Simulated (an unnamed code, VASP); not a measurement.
Ti3Al in VASP and in the unnamed code

Contents of INCAR:

```
PREC = Accurate
ENCUT = 520
EDIFF = 1E-6
ISMEAR = 0
SIGMA = 0.1
LREAL = F
LASPH = T
NELM = 100
ALGO = Fast
ISIF = 2
LWAVE = F
LCHARG = T
GGA = PE
LELF = T
LVHAR = T
NBANDS = 28
```

File KPOINTS:

```
Automatic mesh
0
Gamma
  6 6 4
```

File POSCAR:

```
Ti3Al
1.0
    3.5831262000      0.0000000000      0.0000000000
   -1.7915631000      3.1030783200      0.0000000000
    0.0000000000      0.0000000000      6.2676812500
Ti Al
3 1
Direct
    0.3241375600      0.0000000000      0.0000000000
    0.0000000000      0.3241375600      0.0000000000
    0.6758624400      0.6758624400      0.0000000000
    0.0000000000      0.0000000000      0.5000000000
```

Input for the unnamed code:

```yaml
crystal:
  lattice:
    - [3.5831262, 0.0, 0.0]
    - [-1.7915631, 3.10307832, 0.0]
    - [0.0, 0.0, 6.26768125]
  atoms:
    - { symbol: Ti, position: [0.32413756, 0.0, 0.0] }
    - { symbol: Ti, position: [0.0, 0.32413756, 0.0] }
    - { symbol: Ti, position: [0.67586244, 0.67586244, 0.0] }
    - { symbol: Al, position: [0.0, 0.0, 0.5] }
basis:
  ecutwfc: 420
kpoints:
  mp_grid: { grid: [6, 6, 4] }
hamiltonian:
  xc: pbe
scf:
  occupations: { method: gaussian, width: 0.1 }
  lower_state_search: "off"
output:
  forces: true
  stress: true
  eigenvalues: true
```

Alike in both runs: task single point; functional PBE; k mesh 6 × 6 × 4; occupations gaussian, width 0.1 eV; no spin polarisation.

|  | VASP | unnamed code |
| --- | --- | --- |
| version | VASP 6.6.1 | unnamed code |
| potentials or method | VASP PAW PBE potentials, release 64 (Ti_sv, Al) | scalar-relativistic, plane waves, PAW |
| plane-wave cutoff (eV) | 520 | 420 |
| valence electrons in the cell | 39 | 39 |

```csv
,VASP,unnamed code,unnamed code less VASP
gap on the k mesh at the Fermi level (eV),none,none,-
rms of the force components (eV/Å),1.199,1.073,-0.1260
```

Atom by atom the forces differ by 0.126 eV/Å (rms over components). A gap of «none» marks a metal or a gap that the smearing closes.

How long it took:

- unnamed code: 1.5 s of wall time on 1 thread of an Intel Xeon Platinum 8559C (Emerald Rapids), started by `dft run input.yaml --threads 1 --pin off --max-ram 2560MiB --backend cpu --events-out ev --progress --plain --runs-dir out`.

Each time is that of a single run on a host shared with other jobs, which can slow it. A run may also have computed things that aren't shown. The unnamed code was a development build.
